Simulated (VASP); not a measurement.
Here is a VASP 6.6.1 calculation.

The input POSCAR:

```
Ag
1.0
   -1.6333287372      1.6333287372      1.6333287372
    1.6333287372     -1.6333287372      1.6333287372
    1.6333287372      1.6333287372     -1.6333287372
Ag
1
Direct
    0.0000000000      0.0000000000      0.0000000000
```

The input INCAR.step1:

```
SYSTEM = Ag
PREC = Accurate
ENCUT = 600
ISMEAR = 0
SIGMA = 0.1
LREAL = .False.
LASPH = .True.
NELM = 60
GGA = PE
ALGO = Normal
EDIFF = 1E-4
LWAVE = .True.
LCHARG = .False.
```

Contents of INCAR.step2:

```
SYSTEM = Ag
PREC = Accurate
ENCUT = 600
EDIFF = 1E-6
ISMEAR = 0
SIGMA = 0.1
LREAL = .False.
LASPH = .True.
NELM = 60
ALGO = Normal
ISIF = 3
LWAVE = .False.
LCHARG = .False.
METAGGA = R2SCAN
LMIXTAU = .True.
IBRION = 2
NSW = 100
EDIFFG = -0.01
ISTART = 1
```

KPOINTS

```
regular mesh
0
Gamma
  24 24 24
  0 0 0
```

Potentials or basis: VASP PAW PBE potentials, release 64 (Ag).

The run is started by

```sh
$ cat potpaw_PBE.64/Ag/POTCAR > POTCAR
$ cp INCAR.step1 INCAR
$ mpirun -np 1 vasp_std > vasp.out
$ cp INCAR.step2 INCAR
$ mpirun -np 1 vasp_std > vasp.out
```

Task: Estimate the band gap on the k mesh.

Result: Zero (an odd number of electrons rules out a gap without spin polarisation).

Task: Estimate the space group after relaxing (to 0.1 Å).

Result: Im-3m (No. 229).

Task: What does it give for the relaxed volume?

Result: 17.46 Å³/atom.

Task: Estimate the relaxed cell.

Result: a = 2.831 Å, b = 2.831 Å, c = 2.831 Å, α = 109.47°, β = 109.47°, γ = 109.47°.

Final structure:
```cif
data_structure
_symmetry_space_group_name_H-M 'P 1'
_symmetry_Int_Tables_number 1
_cell_length_a 2.8306
_cell_length_b 2.8306
_cell_length_c 2.8306
_cell_angle_alpha 109.471
_cell_angle_beta 109.471
_cell_angle_gamma 109.471
_cell_volume 17.46
loop_
_atom_site_label
_atom_site_type_symbol
_atom_site_fract_x
_atom_site_fract_y
_atom_site_fract_z
_atom_site_occupancy
Ag1 Ag 0.00000 0.00000 0.00000 1
```

Caveat: the PAW data sets were made with another functional, which shifts forces and pressure a little.

The r2SCAN cell relaxation behind this took 4.3 min of wall time on one MPI rank of Intel Xeon Platinum 8375C (Ice Lake). The host was shared with other jobs.
